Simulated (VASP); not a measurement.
Write the native input for VASP 6.6.1 that does the following.

* Task: single point
* Functional: PBE
* Potentials or basis: VASP PAW PBE potentials, release 64 (H, W_sv, Cl)
* Cutoff: 520 eV
* k mesh: 6 × 6 × 6
* Occupations: gaussian, width 0.1 eV
* Spin: no spin polarisation
* Dipole correction: no
* Further INCAR settings: ALGO = Fast; EDIFF = 1e-06; NBANDS = 32

The structure of H3WCl4 lies in POSCAR:

```
H3WCl4
1.0
    4.8933913295      2.8252008013      2.4237672150
   -4.8933913295      2.8252008013      2.4237672150
    0.0000000000     -5.6504016027      2.4237672150
H W Cl
3 1 4
Direct
    0.0030645452      0.7500450696      0.6646598825
    0.7500450696      0.6646598825      0.0030645452
    0.6646598825      0.0030645452      0.7500450696
    0.7811537774      0.7811537774      0.7811537774
    0.0833139497      0.0833139497      0.0833139497
    0.7243443295      0.3583361376      0.6350823385
    0.3583361376      0.6350823385      0.7243443295
    0.6350823385      0.7243443295      0.3583361376
```

The cell was generated, and may not be a known phase.

One way to write it, as run:

INCAR

```
SYSTEM = H3WCl4
  ALGO = Fast
  EDIFF = 1E-6
  ENCUT = 520
  GGA = PE
  ISIF = 2
  ISMEAR = 0
  LASPH = .TRUE.
  LCHARG = .FALSE.
  LREAL = .FALSE.
  LWAVE = .FALSE.
  NBANDS = 32
  NELM = 80
  PREC = Accurate
  SIGMA = 0.1
```

KPOINTS

```
k-points
0
G
  6 6 6
  0 0 0
```

Potentials or basis: VASP PAW PBE potentials, release 64 (H, W_sv, Cl).

Command:

```sh
$ cat potpaw_PBE.64/H/POTCAR potpaw_PBE.64/W_sv/POTCAR potpaw_PBE.64/Cl/POTCAR > POTCAR
$ mpirun -np 1 vasp_std > vasp.out
```

Results of the run:

* Pressure: 0.0 GPa
* Largest force: 0.009 eV/Å
* Band gap on the k mesh: zero (an odd number of electrons rules out a gap without spin polarisation)

Caveat: spin-orbit coupling is left out, which moves the levels of the heavy elements; an odd number of electrons without spin polarisation forces a metal; a magnetic or distorted state may lie lower.

Wall time 9.3 min on 1 thread of Oxide Virtual Turin-like Processor, on a shared host, peak memory 0.41 GiB.
